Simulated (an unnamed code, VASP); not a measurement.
Ba2Tl3C in VASP and in the unnamed code

```
CELL_PARAMETERS angstrom
3.22886 -3.29735 -0.00879
3.22886 3.29735 -0.00879
-2.49647 0.00000 9.31689
ATOMIC_POSITIONS crystal
Ba 0.07595 0.07595 0.22415
Ba 0.92405 0.92405 0.77585
Tl 0.50000 0.50000 0.00000
Tl 0.35841 0.35841 0.60512
Tl 0.64159 0.64159 0.39488
C 0.00000 0.00000 0.50000
```

Alike in both runs: functional PBE; k mesh 8 × 8 × 4; occupations gaussian, width 0.1 eV; no spin polarisation.

The unnamed code relaxed the structure, and its values are those at the end. VASP's run is a single point on that final structure, the one shown.

|  | VASP | unnamed code |
| --- | --- | --- |
| version | VASP 6.6.1 | unnamed code |
| potentials or method | VASP PAW PBE potentials, release 64 (Ba_sv, Tl_d, C) | scalar-relativistic, plane waves, PAW |
| plane-wave cutoff (eV) | 520 | 420 |
| valence electrons in the cell | 63 | 63 |

```csv
,VASP,unnamed code,unnamed code less VASP
gap on the k mesh at the Fermi level (eV),none,none,-
pressure (GPa),0.3,0.0,-0.26
rms of the force components (eV/Å),0.031,0.000,-0.0304
```

A gap of «none» marks a metal or a gap that the smearing closes. The functional is the same, so the differences come from potentials, cutoffs and numerics.

Neither program's run includes spin-orbit coupling.

Time and hardware:

|  | VASP | unnamed code |
| --- | --- | --- |
| wall time | not given | 5.0 min |
| run on | 1 core | 1 thread |
| processor | Intel Xeon Platinum 8259CL (Skylake/Cascade Lake) | Arm Neoverse V1 |
| launch command | `mpirun -np 1 vasp_std > vasp.out` | `dft run input.yaml --threads 1 --pin off --max-ram 2560MiB --backend cpu --events-out ev --progress --plain --runs-dir out` |

Each time is that of a single run on a host shared with other jobs, which can slow it. The unnamed code's time covers its whole relaxation, of 8 steps. The unnamed code was a development build. These times show the scale of the cost.
